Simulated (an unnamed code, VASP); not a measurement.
**Al2Cu in VASP and in the unnamed code**

```
Al Cu
1.0
     6.19816    0.74047   -0.16385
     0.75425    4.57074   -0.45262
    -0.08830   -0.39142    4.67135
Al Cu
6 3
Direct
  0.42847 0.57814 0.60962
  0.18868 0.14876 0.53272
  0.65538 0.05366 0.76069
  0.53375 0.80740 0.17350
  0.96170 0.67326 0.38167
  0.08336 0.91947 0.96884
  0.30855 0.36345 0.07113
  0.85597 0.48643 0.84085
  0.76119 0.24044 0.30150
```

Alike in both runs: task relaxation of cell and atoms; functional PBEsol; k mesh 4 × 5 × 5; occupations gaussian, width 0.1 eV; no spin polarisation.

```csv
,VASP,unnamed code
version,VASP 6.6.1,unnamed code
potentials or method,"VASP PAW PBE potentials, release 64 (Al, Cu)","scalar-relativistic, plane waves, PAW"
plane-wave cutoff (eV),600,420
valence electrons in the cell,51,75
```

VASP gave:

| Property | Result |
| --- | --- |
| gap on the k mesh at the Fermi level, each at its own relaxed structure (eV) | none |
| relaxed volume (Å³/atom) | 14.30 |
| relaxed length of the cell vector where the two differ most in proportion (Å) | 4.720 |

Problem. Estimate the unnamed code's values.

Solution. gap on the k mesh at the Fermi level, each at its own relaxed structure (eV): none; relaxed volume (Å³/atom): 14.23; relaxed length of the cell vector where the two differ most in proportion (Å): 4.707.

VASP's potentials were made for PBE, not for PBEsol. A gap of «none» marks a metal or a gap that the smearing closes. VASP's potentials hold 51 valence electrons a cell and the unnamed code's 75, so a difference there can come from the potentials and not from the codes.

Run times:

|  | VASP | unnamed code |
| --- | --- | --- |
| wall time | not given | 204 s |
| run on | 1 core | 2 threads |
| processor | Intel Xeon 8259CL | Intel Xeon at 2.5 GHz (Skylake/Cascade Lake) |
| launch command | `mpirun -np 1 vasp_std > vasp.out` | `dft run input.yaml --threads 2 --pin off --max-ram 5120MiB --backend cpu --events-out ev --progress --plain --runs-dir out` |

Each time is that of a single run on a host shared with other jobs, which can slow it. The unnamed code's time covers its whole relaxation, of 7 steps. The unnamed code was a development build. These times show the scale of the cost.
